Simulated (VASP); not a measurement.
# Si2Ni (P1) in VASP: single point with PBE

Aim: the single point of Si2Ni with PBE.

All numbers are computed with VASP 6.6.1; they aren't measurements. Logs are shortened: lines on timing, memory, paths and dates and some standing lists are left out, and cuts for length are marked.

### 1 The cell of the first run

The typed cell holds 6 atoms: a = 3.851 Å, b = 3.851 Å, c = 5.447 Å, α = 90.00°, β = 90.00°, γ = 90.00°.

### 2 Single point, PBE (atoms moved at random)

INCAR

```
ALGO = Normal
EDIFF = 1E-7
ENCUT = 520
GGA = PE
ISIF = 2
ISMEAR = 0
LASPH = T
LCHARG = T
LELF = T
LREAL = F
LVHAR = T
LWAVE = F
NBANDS = 27
NELM = 60
PREC = Accurate
SIGMA = 0.15
```

KPOINTS

```
k-points
0
Gamma
  10 10 6
```

POSCAR

```
Si2Ni
1.0
    0.0000000000     -2.7234129139     -2.7234129139
    0.0000000000      2.7234129139     -2.7234129139
    5.4468258278      0.0000000000      0.0000000000
Si Ni
4 2
Direct
   -0.0015175157      0.5331497485      0.7697198806
    0.4343772399     -0.0127191174      0.2327329846
    0.0136961975      0.4519829950      0.2271396690
    0.5695219239     -0.0317213561      0.7608278761
   -0.0097774072      0.0125850940      0.0012755899
    0.4936995616      0.5467226360      0.5083039998
```

Potentials or basis: VASP PAW PBE potentials, release 64 (Si, Ni).

Started as:

```console
$ cat potpaw_PBE.64/Si/POTCAR potpaw_PBE.64/Ni/POTCAR > POTCAR
$ mpirun -np 1 vasp_std > vasp.out
```

OUTCAR:

```text
EDIFF = 1E-7
   ENCUT = 520
   GGA = PE
   ISIF = 2
   ISMEAR = 0
   LASPH = T
   LREAL = F
   NELM = 60
   PREC = Accurate

 ion  position               nearest neighbor table
   1  0.998  0.533  0.770-   5 2.24   4 2.35   5 2.37   6 2.38   6 2.41   3 2.51   4 2.73   4 2.77
                             3 2.97   4 3.09
   2  0.434  0.987  0.233-   5 2.13   6 2.28   3 2.41   5 2.49   3 2.62   4 2.62   6 2.64   3 2.86
                             4 2.92   3 3.04
   3  0.014  0.452  0.227-   5 2.09   2 2.41   6 2.43   5 2.49   1 2.51   6 2.55   2 2.62   2 2.86
                             1 2.97   2 3.04
   4  0.570  0.968  0.761-   5 2.09   6 2.15   1 2.35   5 2.59   2 2.62   6 2.63   1 2.73   1 2.77
                             2 2.92   1 3.09
   5  0.990  0.013  0.001-   4 2.09   3 2.09   2 2.13   1 2.24   1 2.37   2 2.49   3 2.49   4 2.59

   6  0.494  0.547  0.508-   4 2.15   2 2.28   1 2.38   1 2.41   3 2.43   3 2.55   4 2.63   2 2.64

  LATTYP: Found a simple tetragonal cell.
 ALAT       =     3.8514874788
 C/A-ratio  =     1.4142135624

  Lattice vectors:

 A1 = (   0.0000000000,  -2.7234129139,  -2.7234129139)
 A2 = (   0.0000000000,   2.7234129139,  -2.7234129139)
 A3 = (   5.4468258278,   0.0000000000,   0.0000000000)

Analysis of symmetry for initial positions (statically):
=====================================================================
 Subroutine PRICEL returns:
 Original cell was already a primitive cell.

 Routine SETGRP: Setting up the symmetry group for a
 simple tetragonal supercell.

 Subroutine GETGRP returns: Found  1 space group operations
 (whereof  1 operations were pure point group operations)
 out of a pool of 16 trial point group operations.

The static configuration has the point symmetry C_1 .

Analysis of symmetry for dynamics (positions and initial velocities):
=====================================================================
 Subroutine PRICEL returns:
 Original cell was already a primitive cell.

 Routine SETGRP: Setting up the symmetry group for a
 simple tetragonal supercell.

 Subroutine GETGRP returns: Found  1 space group operations
 (whereof  1 operations were pure point group operations)
 out of a pool of 16 trial point group operations.

The dynamic configuration has the point symmetry C_1 .

 Subroutine INISYM returns: Found  1 space group operations
 (whereof  1 operations are pure point group operations),
 and found     1 'primitive' translations

[... 105 lines left out ...]
   NSW    =      0    number of steps for IOM
   IBRION =     -1    ionic relax: 0-MD 1-quasi-New 2-CG
   NFREE  =      0    steps in history (QN), initial steepest desc. (CG)
   ISIF   =      2    stress and relaxation
   ISYM   =      2    0-nonsym 1-usesym 2-fastsym
   POTIM  = 0.5000    time-step for ionic-motion
   TEBEG  =    0.0;   TEEND  =   0.0 temperature during run
   PSTRESS=    0.0 pullay stress
   NELECT =      36.0000    total number of electrons
   NUPDOWN=      -1.0000    fix difference up-down
   EMIN   =  10.00;   EMAX   =-10.00  energy-range for DOS
   EFERMI =   0.00;   METHOD = LEGACY
   ISMEAR =     0;   SIGMA  =   0.15  broadening in eV -4-tet -1-fermi 0-gaus
   EFERMI_NEDOS =   21; number of points for ismear=-14 and -15
   IALGO  =     38    algorithm
   IMIX   =      4    mixing-type and parameters
     AMIX     =   0.40;   BMIX     =  1.00
     AMIX_MAG =   1.60;   BMIX_MAG =  1.00
  volume/ion in A,a.u.               =      13.47        90.88
  Fermi-wavevector in a.u.,A,eV,Ry     =   1.250380  2.362876 21.272046  1.563451
  Thomas-Fermi vector in A             =   2.384377
   LORBIT       =      0    0 simple, 1 ext, 2 COOP (PROOUT), +10 PAW based schemes
   GGA     = PE    functional components
   LHFCALC =     F    Hartree Fock is set to
   AEXX    =    0.0000 exact exchange contribution
   IVDW    =     0    specifies the selected vdW correction
   LEPSILON=     F    determine dielectric tensor
   LRPA    =     F    only Hartree local field effects (RPA)
 non-spin polarized calculation
 Gauss-broadening in eV      SIGMA  =   0.15
  energy-cutoff  :      520.00
  volume of cell :       80.80
 maximum number of plane-waves:      2212
 NGX is ok and might be reduce to    30

 number of electron      35.9999995 magnetization

 Free energy of the ion-electron system (eV)
  ---------------------------------------------------
  ext. energy  EPLUGINS =         0.00000000
  ---------------------------------------------------
  free energy    TOTEN  =       -33.07027872 eV

  energy without entropy =      -33.04370460  energy(sigma->0) =      -33.05699166

 E-fermi :   9.9977     XC(G=0): -11.4511

 val. band max:        9.9966301837   @ k =   0.3000  -0.3000   0.1667
 cond. band min:       9.9990599170   @ k =   0.0000  -0.2000   0.3333
 fundamental gap:      0.0024297334
 Fermi energy:         9.9976812433

 k-point     1 :       0.0000    0.0000    0.0000
  band No.  band energies     occupation
      1      -3.7564      2.00000
      2       0.0906      2.00000
      3       2.2035      2.00000
      4       2.7102      2.00000
      5       4.5047      2.00000
      6       4.8496      2.00000
[... 709 lines left out ...]
     26      15.4392      0.00000
     27      15.8618      0.00000

 [... further k-points ...]

------------------------ aborting loop because EDIFF is reached ----------------------------------------

  FORCE on cell =-STRESS in cart. coord.  units (eV):
  Direction    XX          YY          ZZ          XY          YZ          ZX
  --------------------------------------------------------------------------------------
  -------------------------------------------------------------------------------------
  Total        4.9670129      6.5990350      4.0068204     -0.7318304     -0.7676247     -6.3806220
  in kB       98.4930080    130.8550676     79.4529430    -14.5117755    -15.2215570   -126.5240631
  external PRESSURE =     102.9336729 kB  Pullay stress =       0.0000000 kB

 VOLUME and BASIS-vectors are now :
 -----------------------------------------------------------------------------
  energy-cutoff  :      520.00
  volume of cell :       80.80
      direct lattice vectors                 reciprocal lattice vectors
     0.000000000 -2.723412914 -2.723412914     0.000000000 -0.183593166 -0.183593166
     0.000000000  2.723412914 -2.723412914     0.000000000  0.183593166 -0.183593166
     5.446825828  0.000000000  0.000000000     0.183593166  0.000000000  0.000000000

 POSITION                                       TOTAL-FORCE (eV/Angst)
 -----------------------------------------------------------------------------------
      4.19253     -1.26729     -4.17127        -1.665818     -1.756599      0.535368
      1.26766      1.50578     -3.87176         1.569981     -1.773045     -1.916665
      1.23719      1.19364     -1.26824         2.476249      2.324000     -1.115853
      4.14410      1.08598     -4.18807        -1.261799      3.546784      0.603708
      0.00695     -2.66251     -2.73106        -0.325236     -0.795806      0.562246
      2.76864      0.14440     -2.83350        -0.793377     -1.545333      1.331196
 -----------------------------------------------------------------------------------
    total drift:                                0.000011      0.000855     -0.000856

  FREE ENERGIE OF THE ION-ELECTRON SYSTEM (eV)
  ---------------------------------------------------
  free  energy   TOTEN  =       -33.0702787190 eV

  energy  without entropy=      -33.0437045984  energy(sigma->0) =      -33.05699166
```

Wall time 5.6 min (1 thread of Intel Xeon 6975P-C (Granite Rapids), shared host); peak memory 0.61 GiB.

Results:

| Property | Result |
| --- | --- |
| Free energy | -33.0703 eV |
| Pressure | 10.3 GPa |
| Largest force | 3.813 eV/Å |
| Band gap on the k mesh | zero (bands 18 and 19 overlap by 1.69 eV) |

Forces in eV/Å, atoms in the order of the input:
```
Si  -1.666 -1.757  0.535
Si   1.570 -1.773 -1.917
Si   2.476  2.324 -1.116
Si  -1.262  3.547  0.604
Ni  -0.325 -0.796  0.562
Ni  -0.793 -1.545  1.331
```

Stress tensor (GPa, compression positive):
```
  9.85  -1.45 -12.65
 -1.45  13.09  -1.52
-12.65  -1.52   7.95
```

Levels at points of the mesh, in eV from the Fermi level:
```tsv
k point	band 15	band 16	band 17	band 18	band 19	band 20	band 21	band 22
(0.00, 0.00, 0.00)	-2.70	-0.52	-0.35	1.02	1.18	1.50	1.79	2.00
(0.50, 0.00, 0.00)	-2.63	-2.49	-1.47	-0.61	0.77	0.92	2.56	3.21
(0.00, 0.50, 0.00)	-2.72	-2.65	-1.06	-0.64	0.78	1.00	2.79	3.13
(0.50, 0.50, 0.00)	-3.17	-2.81	-2.72	-2.64	-0.49	-0.41	1.23	1.60
(0.00, 0.00, 0.50)	-1.97	-1.26	-0.95	-0.78	-0.66	-0.14	1.47	1.84
(0.50, 0.00, 0.50)	-2.37	-1.57	-0.58	-0.07	0.58	1.28	1.78	2.06
(0.00, 0.50, 0.50)	-2.23	-1.96	-0.57	0.02	0.81	1.37	1.62	2.03
(0.50, 0.50, 0.50)	-2.86	-2.67	-2.46	-2.12	1.68	2.02	2.80	2.91
```

Caveat: the cell differs from its parent crystal (atoms moved at random); the stress differs along the axes, from 8 to 13 GPa; forces of over 1 eV/Å act on the atoms, so gaps and moduli don't describe the material at rest. Spin polarisation is off, so any magnetic state and its effect on volume and gap are missing.
